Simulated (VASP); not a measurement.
A run of VASP 6.6.1 is set up as follows.

The input INCAR:

```
SYSTEM = ZnO2
PREC = Accurate
ENCUT = 600
EDIFF = 1E-6
ISMEAR = 0
SIGMA = 0.05
LREAL = .False.
LASPH = .True.
NELM = 120
ALGO = Normal
ISIF = 2
LWAVE = .False.
LCHARG = .False.
GGA = PS
NBANDS = 60
GGA_COMPAT = .False.
```

Contents of KPOINTS:

```
Automatic mesh
0
Gamma
  6 6 6
  0 0 0
```

POSCAR

```
ZnO2
1.0
    4.8072089446      0.2998871438      0.2998871438
    0.2998871438      4.8072089446      0.2998871438
    0.2998871438      0.2998871438      4.8072089446
Zn O
4 8
Direct
    0.0000000000      0.5000000000      0.5000000000
    0.5000000000      0.5000000000      0.0000000000
    0.5000000000      0.0000000000      0.5000000000
    0.0000000000      0.0000000000      0.0000000000
    0.4125424092      0.0874575908      0.9125424092
    0.0874575908      0.9125424092      0.4125424092
    0.9125424092      0.4125424092      0.0874575908
    0.5874575908      0.5874575908      0.5874575908
    0.4125424092      0.4125424092      0.4125424092
    0.0874575908      0.5874575908      0.9125424092
    0.9125424092      0.0874575908      0.5874575908
    0.5874575908      0.9125424092      0.0874575908
```

Potentials or basis: VASP PAW PBE potentials, release 64 (Zn, O).

The run is started by

```console
$ cat potpaw_PBE.64/Zn/POTCAR potpaw_PBE.64/O/POTCAR > POTCAR
$ mpirun -np 1 vasp_std > vasp.out
```

**Question.** Estimate the largest force.

**Answer.** 2.191 eV/Å.

**Question.** What does it give for the pressure?

**Answer.** 12.2 GPa.

Stress tensor (GPa, compression positive):
```
 12.21 -12.07 -12.07
-12.07  12.21 -12.07
-12.07 -12.07  12.21
```

Caveat: the cell stands under pressure; the PAW data sets were made with another functional, which shifts forces and pressure a little.

The PBEsol single point behind this (12 atoms in its input) took 6.8 min of wall time on one MPI rank of virtual AMD Turin. The host was shared, so the time is rough.
